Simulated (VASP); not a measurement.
Crystal: LuH2.

```
CELL_PARAMETERS angstrom
0.00000 2.51650 2.51650
2.51650 0.00000 2.51650
2.51650 2.51650 0.00000
ATOMIC_POSITIONS crystal
Lu 0.00000 0.00000 0.00000
H 0.25000 0.25000 0.25000
H 0.75000 0.75000 0.75000
```

```yaml
Program: VASP 6.6.1
Task: relaxation of cell and atoms
Functional: PBEsol
Potentials_or_basis: VASP PAW PBE potentials, release 64 (Lu, H)
Cutoff: 600 eV
k_mesh: 12 × 12 × 12
Occupations: fermi-dirac, width 0.1 eV
Spin: no spin polarisation
```

At the start: pressure -3.7 GPa; volume 10.62 Å³/atom.

Problem. Where does the relaxation end?

Solution. Over 4 steps the energy falls by 4.9 meV/atom and the volume is 10.20 Å³/atom (-4.0 %); space group Fm-3m (No. 225, to 0.1 Å) before and after.

Step by step:
| step | energy change (eV) | largest force (eV/Å) | pressure (GPa) | volume (Å³) |
| --- | --- | --- | --- | --- |
| 1 | 0.0000 | 0.0000 | -3.65 | 31.87 |
| 2 | -0.0146 | 0.0000 | -0.46 | 30.77 |
| 3 | -0.0148 | 0.0000 | -0.06 | 30.63 |
| 4 | -0.0148 | 0.0000 | 0.03 | 30.60 |

Final structure:
```
CELL_PARAMETERS angstrom
0.00000 2.48265 2.48265
2.48265 0.00000 2.48265
2.48265 2.48265 0.00000
ATOMIC_POSITIONS crystal
Lu 0.00000 0.00000 0.00000
H 0.25000 0.25000 0.25000
H 0.75000 0.75000 0.75000
```

Caveat: the PAW data sets were made with another functional, which shifts forces and pressure a little; an odd number of electrons without spin polarisation forces a metal; a magnetic or distorted state may lie lower.

Timing: the PBEsol cell relaxation behind this (3 atoms in its input) took 4.4 min (wall time) on one MPI rank of Intel Xeon 8481C. The command was `mpirun -np 1 vasp_std > vasp.out`. The host was shared with other jobs, which can slow a run.
